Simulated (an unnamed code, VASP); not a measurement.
**One calculation of Ca2B3, two programs**

```
Ca B
1.0
     1.63490    0.94391    8.05924
    -1.63490    0.94391    8.05924
     0.00000   -1.88782    8.05924
Ca B
2 3
Direct
  0.41449 0.41449 0.41449
  0.58551 0.58551 0.58551
  0.00000 0.00000 0.00000
  0.16650 0.16650 0.16650
  0.83350 0.83350 0.83350
```

Alike in both runs: functional PBE; k mesh 6 × 6 × 6; occupations gaussian, width 0.1 eV; no spin polarisation.

The unnamed code relaxed the structure, and its values are those at the end. VASP's run is a single point on that final structure, the one shown.

|  | VASP | unnamed code |
| --- | --- | --- |
| version | VASP 6.6.1 | unnamed code |
| potentials or method | VASP PAW PBE potentials, release 64 (Ca_sv, B) | scalar-relativistic, plane waves, PAW |
| plane-wave cutoff (eV) | 520 | 420 |
| valence electrons in the cell | 29 | 29 |

```csv
,VASP,unnamed code,unnamed code less VASP
gap on the k mesh at the Fermi level (eV),none,none,-
pressure (GPa),0.2,0.0,-0.21
rms of the force components (eV/Å),0.010,0.007,-0.0035
```

A gap of «none» marks a metal or a gap that the smearing closes.

The k mesh is coarse, so the values compare programs but aren't converged.

Run times:

- unnamed code: 34 s of wall time on 1 thread of an Arm Neoverse V1, started by `dft run input.yaml --threads 1 --pin off --max-ram 2560MiB --backend cpu --events-out ev --progress --plain --runs-dir out`.

Each run was timed once on a host shared with other jobs, which can slow it. The unnamed code's time covers its whole relaxation, of 10 steps. The unnamed code was a development build.
